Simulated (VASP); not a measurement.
# Yb2PdO4 (I4/mmm) in VASP: single point with r2SCAN

Aim: the single point of Yb2PdO4 with r2SCAN.

Program: VASP 6.6.1. These are calculated values, not measurements. Logs are shortened: lines on timing, memory, paths and dates and some standing lists are left out, and cuts for length are marked.

**1. The cell of the first run**

The structure is tetragonal, space group I4/mmm (No. 139). The conventional cell has a = 3.838 Å, b = 3.838 Å, c = 11.946 Å, α = 90.00°, β = 90.00°, γ = 90.00°. Yb (site symmetry 4mm) has 8 O at 2.27 to 2.62 Å within 3.0 Å. Pd (site symmetry 4/mmm) has 4 O at 1.92 Å within 2.5 Å. O (site symmetry mmm) has 2 Pd at 1.92 Å within 2.5 Å. O (site symmetry -4m2) has 4 Yb at 2.27 Å and 6 O at 2.71 to 2.99 Å within 3.0 Å.

**2. Single point, r2SCAN, collinear spin, ferromagnetic start**

Input file POSCAR:

```
Yb2PdO4
1.0
    0.0000000000      3.8384275400      0.0000000000
    3.8384275400      0.0000000000      0.0000000000
    1.9192142700      1.9192142700     -5.9729909000
Yb Pd O
2 1 4
Direct
    0.3510000000      0.3510000000      0.2980000000
    0.6490000000      0.6490000000      0.7020000000
    0.0000000000      0.0000000000      0.0000000000
    0.5000000000      0.0000000000      0.0000000000
    0.0000000000      0.5000000000      0.0000000000
    0.7500000000      0.2500000000      0.5000000000
    0.2500000000      0.7500000000      0.5000000000
```

Input file INCAR.step1:

```
SYSTEM = Yb2PdO4
ALGO = Normal ; EDIFF = 1E-4
ENCUT = 520 ; GGA = PE
ISMEAR = 1 ; ISPIN = 2
LASPH = .True. ; LCHARG = .False.
LMAXMIX = 6 ; LREAL = .False.
LWAVE = .True. ; MAGMOM = 0.9 0.9 0 0 0 0 0
NBANDS = 54 ; NELM = 150
PREC = Accurate ; SIGMA = 0.0391
```

Input file INCAR.step2:

```
SYSTEM = Yb2PdO4
ALGO = Normal ; EDIFF = 1E-6
ENCUT = 520 ; ISIF = 2
ISMEAR = 1 ; ISPIN = 2
ISTART = 1 ; LASPH = .True.
LCHARG = .True. ; LELF = .True.
LMAXMIX = 6 ; LMIXTAU = .True.
LORBIT = 11 ; LREAL = .False.
LVHAR = .True. ; LWAVE = .False.
MAGMOM = 0.9 0.9 0 0 0 0 0 ; METAGGA = R2SCAN
NBANDS = 54 ; NELM = 150
PREC = Accurate ; SIGMA = 0.0391
```

Input file KPOINTS:

```
k-points
0
Gamma
  5 5 5
  0 0 0
```

Potentials or basis: VASP PAW PBE potentials, release 64 (Yb, Pd, O).

Run with:

```
cat potpaw_PBE.64/Yb/POTCAR potpaw_PBE.64/Pd/POTCAR potpaw_PBE.64/O/POTCAR > POTCAR
cp INCAR.step1 INCAR
mpirun -np 1 vasp_std > vasp.out
cp INCAR.step2 INCAR
mpirun -np 1 vasp_std > vasp.out
```

OUTCAR:

```text
SYSTEM = Yb2PdO4
   EDIFF = 1E-6
   ENCUT = 520
   ISIF = 2
   ISMEAR = 1
   ISPIN = 2
   ISTART = 1
   LASPH = .True.
   LORBIT = 11
   LREAL = .False.
   METAGGA = R2SCAN
   NELM = 150
   PREC = Accurate

 ion  position               nearest neighbor table
   1  0.351  0.351  0.298-   7 2.27   6 2.27   6 2.27   7 2.27   5 2.62   4 2.62   4 2.62   5 2.62
                             3 3.25   3 3.25   3 3.25   3 3.25   2 3.56   2 3.63   2 3.63   2 3.63
   2  0.649  0.649  0.702-   7 2.27   6 2.27   6 2.27   7 2.27   4 2.62   5 2.62   4 2.62   5 2.62
                             3 3.25   3 3.25   3 3.25   3 3.25   1 3.56   1 3.63   1 3.63   1 3.63
   3  0.000  0.000  0.000-   4 1.92   5 1.92   5 1.92   4 1.92   2 3.25   1 3.25   2 3.25   1 3.25
                             2 3.25   1 3.25   2 3.25   1 3.25
   4  0.500  0.000  0.000-   3 1.92   3 1.92   1 2.62   2 2.62   2 2.62   1 2.62
   5  0.000  0.500  0.000-   3 1.92   3 1.92   2 2.62   1 2.62   2 2.62   1 2.62
   6  0.750  0.250  0.500-   1 2.27   2 2.27   2 2.27   1 2.27
   7  0.250  0.750  0.500-   1 2.27   2 2.27   2 2.27   1 2.27

  LATTYP: Found a body centered tetragonal cell.
 ALAT       =     3.8384275400
 C/A-ratio  =     3.1122071931

  Lattice vectors:

 A1 = (  -1.9192142700,   1.9192132700,   5.9729909000)
 A2 = (   1.9192132700,  -1.9192142700,   5.9729909000)
 A3 = (   1.9192142700,   1.9192142700,  -5.9729909000)

Analysis of symmetry for initial positions (statically):
=====================================================================
 Subroutine PRICEL returns:
 Original cell was already a primitive cell.

 Routine SETGRP: Setting up the symmetry group for a
 body centered tetragonal supercell.

 Subroutine GETGRP returns: Found 16 space group operations
 (whereof 16 operations were pure point group operations)
 out of a pool of 16 trial point group operations.

The static configuration has the point symmetry D_4h.

Analysis of symmetry for dynamics (positions and initial velocities):
=====================================================================
 Subroutine PRICEL returns:
 Original cell was already a primitive cell.

 Routine SETGRP: Setting up the symmetry group for a
 body centered tetragonal supercell.

 Subroutine GETGRP returns: Found 16 space group operations
 (whereof 16 operations were pure point group operations)
 out of a pool of 16 trial point group operations.

The dynamic configuration has the point symmetry D_4h.

Analysis of structural, dynamic, and magnetic symmetry:
=====================================================================
 Subroutine PRICEL returns:
 Original cell was already a primitive cell.

 Routine SETGRP: Setting up the symmetry group for a
 body centered tetragonal supercell.

 Subroutine GETGRP returns: Found 16 space group operations
 (whereof 16 operations were pure point group operations)
 out of a pool of 16 trial point group operations.

The overall configuration has the point symmetry D_4h.

 Subroutine INISYM returns: Found 16 space group operations
 (whereof 16 operations are pure point group operations),
 and found     1 'primitive' translations

----------------------------------------------------------------------------------------

                                     Primitive cell

  volume of cell :      88.0032

  direct lattice vectors                    reciprocal lattice vectors
     0.000000000  3.838427540  0.000000000     0.000000000  0.260523350  0.083710178
     3.838427540  0.000000000  0.000000000     0.260523350  0.000000000  0.083710178
     1.919214270  1.919214270 -5.972990900     0.000000000  0.000000000 -0.167420312

  length of vectors
     3.838427540  3.838427540  6.560745927     0.273641754  0.273641754  0.167420312

[... 51 lines left out ...]
  0.400000  0.200000  0.000000     16.000000
 -0.400000  0.200000  0.000000     16.000000
[... 10 lines left out ...]
  0.000000  0.000000  0.400000      2.000000
 -0.200000  0.000000  0.400000      4.000000
   k-points           NKPTS =     18   k-points in BZ     NKDIM =     18   number of bands    NBANDS=     54
   number of dos      NEDOS =    301   number of ions     NIONS =      7
   total plane-waves  NPLWV =  45000
   dimension x,y,z NGX =    30 NGY =   30 NGZ =   50
   dimension x,y,z NGXF=    60 NGYF=   60 NGZF=  100
   ions per type =               2   1   4
   NGX,Y,Z   is equivalent  to a cutoff of  12.99, 12.99, 12.67 a.u.
   NGXF,Y,Z  is equivalent  to a cutoff of  25.99, 25.99, 25.34 a.u.
 SYSTEM =  Yb2PdO4
   PREC   = accura    normal or accurate (medium, high low for compatibility)
   ISTART =      1    job   : 0-new  1-cont  2-samecut
   ICHARG =      0    charge: 1-file 2-atom 10-const
   ISPIN  =      2    spin polarized calculation?
   LNONCOLLINEAR =      F non collinear calculations
   LSORBIT =      F    spin-orbit coupling
   LASPH  =      T    aspherical Exc in radial PAW
   ENCUT  =  520.0 eV  38.22 Ry    6.18 a.u.   7.14  7.14 12.20*2*pi/ulx,y,z
   NELM   =    150;   NELMIN=  2; NELMDL=  0     # of ELM steps
   EDIFF  = 0.1E-05   stopping-criterion for ELM
   LREAL  =      F    real-space projection
   EDIFFG = 0.1E-04   stopping-criterion for IOM
   NSW    =      0    number of steps for IOM
   IBRION =     -1    ionic relax: 0-MD 1-quasi-New 2-CG
   NFREE  =      0    steps in history (QN), initial steepest desc. (CG)
   ISIF   =      2    stress and relaxation
   ISYM   =      2    0-nonsym 1-usesym 2-fastsym
   POTIM  = 0.5000    time-step for ionic-motion
   TEBEG  =    0.0;   TEEND  =   0.0 temperature during run
   PSTRESS=    0.0 pullay stress
   NELECT =      82.0000    total number of electrons
   NUPDOWN=      -1.0000    fix difference up-down
   EMIN   =  10.00;   EMAX   =-10.00  energy-range for DOS
   EFERMI =   0.00;   METHOD = LEGACY
   ISMEAR =     1;   SIGMA  =   0.04  broadening in eV -4-tet -1-fermi 0-gaus
   EFERMI_NEDOS =   21; number of points for ismear=-14 and -15
   IALGO  =     38    algorithm
   IMIX   =      4    mixing-type and parameters
     AMIX     =   0.40;   BMIX     =  1.00
     AMIX_MAG =   1.60;   BMIX_MAG =  1.00
  volume/ion in A,a.u.               =      12.57        84.84
  Fermi-wavevector in a.u.,A,eV,Ry     =   1.598993  3.021659 34.787091  2.556779
  Thomas-Fermi vector in A             =   2.696356
   LORBIT       =     11    0 simple, 1 ext, 2 COOP (PROOUT), +10 PAW based schemes
   METAGGA = R2SCAN    functional components
   LHFCALC =     F    Hartree Fock is set to
   AEXX    =    0.0000 exact exchange contribution
   IVDW    =     0    specifies the selected vdW correction
   LEPSILON=     F    determine dielectric tensor
   LRPA    =     F    only Hartree local field effects (RPA)
 spin polarized calculation
 Methfessel and Paxton  Order N= 1 SIGMA  =   0.04
  energy-cutoff  :      520.00
  volume of cell :       88.00
 maximum number of plane-waves:      2382
 NGX is ok and might be reduce to    30

 number of electron      81.9999988 magnetization       2.0815247

 Free energy of the ion-electron system (eV)
  ---------------------------------------------------
  ext. energy  EPLUGINS =         0.00000000
  ---------------------------------------------------
  free energy    TOTEN  =      -135.33524037 eV

  energy without entropy =     -135.33469137  energy(sigma->0) =     -135.33505737

 E-fermi :   3.5033     XC(G=0): -12.6644

 val. band max:        3.4989537651   @ k =   0.4000   0.4000   0.2000
 cond. band min:       3.5123631095   @ k =   0.4000   0.4000  -0.0000
 fundamental gap:      0.0134093444
 Fermi energy:         3.5033157970

 spin component 1

 k-point     1 :       0.0000    0.0000    0.0000
  band No.  band energies     occupation
      1     -49.8164      1.00000
      2     -49.7949      1.00000
      3     -21.5630      1.00000
      4     -21.0372      1.00000
      5     -21.0372      1.00000
      6     -20.9496      1.00000
[... 997 lines left out ...]
     52      12.1460      0.00000
     53      13.1554      0.00000
 Fermi energy:         3.5033157970

 spin component 2

 k-point     1 :       0.0000    0.0000    0.0000
  band No.  band energies     occupation
      1     -49.3559      1.00000
      2     -49.3333      1.00000
      3     -21.3015      1.00000
      4     -20.7471      1.00000
      5     -20.7471      1.00000
      6     -20.6595      1.00000
[... 997 lines left out ...]
     52      12.3432      0.00000
     53      13.3424      0.00000
 [bands above 53 left out]

------------------------ aborting loop because EDIFF is reached ----------------------------------------

  FORCE on cell =-STRESS in cart. coord.  units (eV):
  Direction    XX          YY          ZZ          XY          YZ          ZX
  --------------------------------------------------------------------------------------
  -------------------------------------------------------------------------------------
  Total        3.8842619      3.8842619     -4.9986554     -0.0000000      0.0000004      0.0000004
  in kB       70.7164643     70.7164643    -91.0049963     -0.0000000      0.0000076      0.0000076
  external PRESSURE =      16.8093108 kB  Pullay stress =       0.0000000 kB

 VOLUME and BASIS-vectors are now :
 -----------------------------------------------------------------------------
  energy-cutoff  :      520.00
  volume of cell :       88.00
      direct lattice vectors                 reciprocal lattice vectors
     0.000000000  3.838427540  0.000000000     0.000000000  0.260523350  0.083710178
     3.838427540  0.000000000  0.000000000     0.260523350  0.000000000  0.083710178
     1.919214270  1.919214270 -5.972990900     0.000000000  0.000000000 -0.167420312

 POSITION                                       TOTAL-FORCE (eV/Angst)
 -----------------------------------------------------------------------------------
      1.91921      1.91921     -1.77995         0.000000      0.000000     -1.424685
      3.83843      3.83843     -4.19304        -0.000000     -0.000000      1.424685
      0.00000      0.00000      0.00000        -0.000000      0.000000      0.000000
      0.00000      1.91921      0.00000        -0.000000      0.000000      0.000000
      1.91921      0.00000      0.00000        -0.000000      0.000000      0.000000
      1.91921      3.83843     -2.98650         0.000000     -0.000000      0.000000
      3.83843      1.91921     -2.98650         0.000000      0.000000      0.000000
 -----------------------------------------------------------------------------------
    total drift:                               -0.000000      0.000000     -0.000000

  FREE ENERGIE OF THE ION-ELECTRON SYSTEM (eV)
  ---------------------------------------------------
  free  energy   TOTEN  =      -135.3352403710 eV

  energy  without entropy=     -135.3346913711  energy(sigma->0) =     -135.33505737

 total charge

# of ion       s       p       d       f       tot
--------------------------------------------------
    1        2.123   5.995   0.466  13.194  21.778
    2        2.123   5.995   0.466  13.194  21.778
    3        0.592   0.739   8.561   0.000   9.893
    4        1.556   3.510   0.000   0.000   5.065
    5        1.556   3.510   0.000   0.000   5.065
    6        1.562   3.506   0.000   0.000   5.069
    7        1.562   3.506   0.000   0.000   5.069
--------------------------------------------------
tot         11.075  26.762   9.492  26.388  73.717

 magnetization (x)

# of ion       s       p       d       f       tot
--------------------------------------------------
    1       -0.000  -0.017  -0.004   0.843   0.823
    2       -0.000  -0.017  -0.004   0.843   0.823
    3       -0.002  -0.004   0.091   0.000   0.085
    4        0.002   0.056   0.000   0.000   0.058
    5        0.002   0.056   0.000   0.000   0.058
    6        0.002   0.076   0.000   0.000   0.079
    7        0.002   0.076   0.000   0.000   0.079
--------------------------------------------------
tot          0.006   0.228   0.084   1.687   2.004
```

Run time: 34 min. Hardware: 1 thread of Intel Xeon 6975P-C (Granite Rapids), shared host; peak memory 0.37 GiB.

What came out:

```
Free energy                                           : -135.3352 eV
Pressure                                              : 1.7 GPa
Largest force                                         : 1.425 eV/Å
Net moment                                            : 2.08 μB per cell
Site moments                                          : Yb +0.82; Pd +0.09; O +0.06, +0.08 (each value once) μB
Valence electrons inside the program's atomic spheres : Yb 21.78; Pd 9.89; O 5.07
```

Forces in eV/Å, atoms in the order of the input:
```
Yb   0.000  0.000 -1.425
Yb   0.000  0.000  1.425
Pd   0.000  0.000  0.000
O    0.000  0.000  0.000
O    0.000  0.000  0.000
O    0.000  0.000  0.000
O    0.000  0.000  0.000
```

Levels at points of the mesh, in eV from the Fermi level:
Spin up:
```
           k point  band 40  band 41  band 42  band 43  band 44  band 45
(0.00, 0.00, 0.00)    -1.47    -0.55    -0.52    -0.52     4.23     4.75
```
Spin down:
| k point | band 38 | band 39 | band 40 | band 41 | band 42 | band 43 |
| --- | --- | --- | --- | --- | --- | --- |
| (0.00, 0.00, 0.00) | -0.61 | -0.51 | -0.01 | -0.01 | 0.30 | 0.38 |

Caveat: the stress differs along the axes, from -9 to 7 GPa; the PAW data sets were made with another functional, which shifts forces and pressure a little; spin-orbit coupling is left out, which moves the levels of the heavy elements.
